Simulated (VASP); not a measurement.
Runs of VASP 6.6.1 on Cr. The structure is that of space group P6/mmm (No. 191), or close to it. The cells are those of the table. This isn't the form of Cr at room conditions, which is bcc.

```tsv
cell	gap on the mesh (eV)	pressure (GPa)
a = 4.030, b = 4.030, c = 2.175 Å, angles 90.0, 90.0, 120.0°, 3 atoms	none	(a)
a = 4.090, b = 4.090, c = 2.207 Å, angles 90.0, 90.0, 120.0°, 3 atoms	none	24.5
a = 4.206, b = 4.206, c = 2.269 Å, angles 90.0, 90.0, 120.0°, 3 atoms	none	(b)
a = 4.149, b = 4.149, c = 2.239 Å, angles 90.0, 90.0, 120.0°, 3 atoms	none	10.6
a = 4.315, b = 4.315, c = 2.328 Å, angles 90.0, 90.0, 120.0°, 3 atoms	none	-17.3
```

Alike in all rows: task single point; level r2SCAN; potentials or basis VASP PAW PBE potentials, release 64 (Cr_sv); no spin polarisation; k mesh 10 × 10 × 15; cutoff (eV) 770; smearing fermi-dirac 0.1 eV.

Task: Fill in the values left out.

Result: (a) 41.5; (b) -0.7.

Caveats: the PAW data sets were made with another functional, which shifts forces and pressure a little; the run has no spin polarisation; the cell stands under pressure (at least some runs); the cell stands under tension (at least some runs).

A gap of «none» marks levels without a gap at the run's occupations.

Timing: 5 timed runs behind this (r2SCAN single point; inputs of 3 atoms) took 7.9 to 25 min of wall time each (median 12 min), on one MPI rank of various AMD EPYC and Intel Xeon processors. Launch command: `mpirun -np 1 vasp_std > vasp.out`. The hosts were shared with other jobs.
